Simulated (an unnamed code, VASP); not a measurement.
# BP: VASP beside the unnamed code

INCAR

```
ALGO     = Normal         # electronic algorithm
DIPOL    = 0.5 0.5 0.257
EDIFF    = 1E-6           # SCF threshold, eV
ENCUT    = 420            # plane-wave cutoff, eV
GGA      = PE             # functional
GGA_COMPAT= False        
IDIPOL   = 3            
ISIF     = 2              # what is computed and relaxed
ISMEAR   = 0              # smearing method
IVDW     = 12             # dispersion correction
LASPH    = True           # aspherical terms in the spheres
LCHARG   = False          # write CHGCAR
LDIPOL   = True         
LREAL    = False          # projectors in reciprocal space
LWAVE    = False          # write WAVECAR
NBANDS   = 11             # bands
NELM     = 120            # most SCF steps
NELMDL   = -8           
PREC     = Accurate       # precision mode
SIGMA    = 0.05           # smearing width, eV
```

The input KPOINTS:

```
k-points
0
Gamma
  9 9 1
```

The input POSCAR:

```
BP
1.0
    3.2059828993      0.0000000000      0.0000000000
   -1.6029914496      2.7764626349      0.0000000000
    0.0000000000      0.0000000000     17.5000000000
B P
1 1
Direct
    0.3333333333      0.6666666667      0.2571428571
    0.6666666667      0.3333333333      0.2571428571
```

Input for the unnamed code:

```yaml
crystal:
  lattice:
    - [3.2059829824, 0.0, 0.0]
    - [-1.6029914912, 2.7764627069, 0.0]
    - [0.0, 0.0, 17.5]
  atoms:
    - { symbol: B, position: [0.3333333333, 0.6666666667, 0.2571428571] }
    - { symbol: P, position: [0.6666666667, 0.3333333333, 0.2571428571] }
basis:
  ecutwfc: 420
kpoints:
  mp_grid: { grid: [9, 9, 1] }
hamiltonian:
  xc: pbe
  dispersion: d3bj
scf:
  occupations: { method: gaussian, width: 0.05 }
output:
  forces: true
  eigenvalues: true
efield:
  axis: 3
  dipole_correction: true
  ramp_width: 0.04
```

Alike in both runs: task single point; functional PBE; dispersion D3(BJ); k mesh 9 × 9 × 1; occupations gaussian, width 0.05 eV; no spin polarisation.

```csv
,VASP,unnamed code
version,VASP 6.6.1,unnamed code
potentials or method,"VASP PAW PBE potentials, release 64 (B, P), cutoff 420 eV","scalar-relativistic, plane waves, PAW"
valence electrons in the cell,8,8
```

```tsv
	VASP	unnamed code	unnamed code less VASP
gap on the k mesh at the Fermi level (eV)	0.90	0.89	-0.011
least direct gap on the mesh (eV)	0.90	0.89	-0.011
```

Time and hardware:

- unnamed code: 4.2 s of wall time on 1 thread of an Arm Neoverse N1, started by `dft run input.yaml --threads 1 --pin off --max-ram 3072MiB --backend cpu --events-out ev --progress --plain --runs-dir out`.

Each time is that of a single run on a host shared with other jobs, which can slow it. A run may also have computed things that aren't shown. The unnamed code was a development build. These times show the scale of the cost.
